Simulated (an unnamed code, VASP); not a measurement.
**Li2H in VASP and in the unnamed code**

```
CELL_PARAMETERS angstrom
1.39935 -1.99697 0.00000
1.39935 1.99697 0.00000
0.00000 0.00000 5.82485
ATOMIC_POSITIONS crystal
Li 0.00000 0.00000 0.68169
Li 0.00000 0.00000 0.31831
H 0.50000 0.50000 0.00000
```

Alike in both runs: task relaxation of cell and atoms; functional PBE; k mesh 8 × 8 × 4; occupations gaussian, width 0.1 eV; no spin polarisation.

```csv
,VASP,unnamed code
version,VASP 6.6.1,unnamed code
potentials or method,"VASP PAW PBE potentials, release 64 (Li_sv, H_h), cutoff 910 eV","scalar-relativistic, plane waves, PAW"
valence electrons in the cell,7,7
```

The unnamed code gave:

```
gap on the k mesh at the Fermi level, each at its own relaxed structure (eV) : none
relaxed volume (Å³/atom)                                                     : 13.23
relaxed cell length with the largest relative difference (Å)                 : 3.075
```

Task: What did VASP give for the same quantities?

Result: gap on the k mesh at the Fermi level, each at its own relaxed structure (eV): none; relaxed volume (Å³/atom): 13.06; relaxed cell length with the largest relative difference (Å): 3.034.

A gap of «none» marks a metal or a gap that the smearing closes.

Noted on VASP's run: the volume moved by over 15 %.

Time and hardware:

|  | VASP | unnamed code |
| --- | --- | --- |
| wall time | not given | 6.8 s |
| run on | 1 core | 1 thread |
| processor | Intel Xeon Platinum 8375C (Ice Lake) | AMD EPYC 9R45 (Zen 5) |
| launch command | `mpirun -np 1 vasp_std > vasp.out` | `dft run input.yaml --threads 1 --pin off --max-ram 2048MiB --backend cpu --events-out ev --progress --plain --runs-dir out` |

Each run was timed once on a host shared with other jobs, which can slow it. The unnamed code's time covers its whole relaxation, of 13 steps. The unnamed code was a development build. These times show the scale of the cost.
